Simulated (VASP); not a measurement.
Wanted: the native input for a VASP 6.6.1 run.

| Property | Result |
| --- | --- |
| Task | single point |
| Functional | PBEsol |
| Potentials or basis | VASP PAW PBE potentials, release 64 (V_sv, N) |
| Cutoff | 520 eV |
| k mesh | 12 × 9 × 1 |
| Occupations | gaussian, width 0.1 eV |
| Spin | no spin polarisation |
| Dipole correction | yes |
| Further INCAR settings | ALGO = Normal; EDIFF = 1e-06; NBANDS = 86; NELMDL = -8 |

The structure of VN lies in POSCAR:

```
VN
1.0
    2.8799338822      0.0000000000      0.0000000000
    0.0000000000      4.0728415550      0.0000000000
    0.0000000000      0.0000000000     25.0797685878
V N
8 8
Direct
    0.5000000000      0.5000000000      0.2990458215
    0.0000000000      0.0000000000      0.3564613011
    0.5000000000      0.5000000000      0.4138767806
    0.0000000000      0.0000000000      0.4712922602
    0.5000000000      0.5000000000      0.5287077398
    0.0000000000      0.0000000000      0.5861232194
    0.5000000000      0.5000000000      0.6435386989
    0.0000000000      0.0000000000      0.7009541785
    0.5000000000      0.0000000000      0.2990458215
    0.0000000000      0.5000000000      0.3564613011
    0.5000000000      0.0000000000      0.4138767806
    0.0000000000      0.5000000000      0.4712922602
    0.5000000000      0.0000000000      0.5287077398
    0.0000000000      0.5000000000      0.5861232194
    0.5000000000      0.0000000000      0.6435386989
    0.0000000000      0.5000000000      0.7009541785
```

The input as run:

INCAR

```
  ALGO = Normal
  DIPOL = 0.5 0.5 0.500
  EDIFF = 1E-6
  ENCUT = 520
  GGA = PS
  GGA_COMPAT = False
  IDIPOL = 3
  ISIF = 2
  ISMEAR = 0
  LASPH = True
  LCHARG = False
  LDIPOL = True
  LREAL = False
  LWAVE = False
  NBANDS = 86
  NELM = 120
  NELMDL = -8
  PREC = Accurate
  SIGMA = 0.1
```

KPOINTS

```
k-points
0
Gamma
  12 9 1
```

Potentials or basis: VASP PAW PBE potentials, release 64 (V_sv, N).

Command:

```sh
$ cat potpaw_PBE.64/V_sv/POTCAR potpaw_PBE.64/N/POTCAR > POTCAR
$ mpirun -np 1 vasp_std > vasp.out
```

Results of the run:

The largest force is 3.362 eV/Å and the band gap on the k mesh is zero (bands 72 and 73 overlap by 0.96 eV).

Caveat: the PAW data sets were made with another functional, which shifts forces and pressure a little; the run has no spin polarisation.

Wall time 55 min on 1 thread of Intel(R) Xeon(R) Platinum 8375C CPU @ 2.90GHz (Ice Lake) (shared host), peak memory 0.75 GiB.
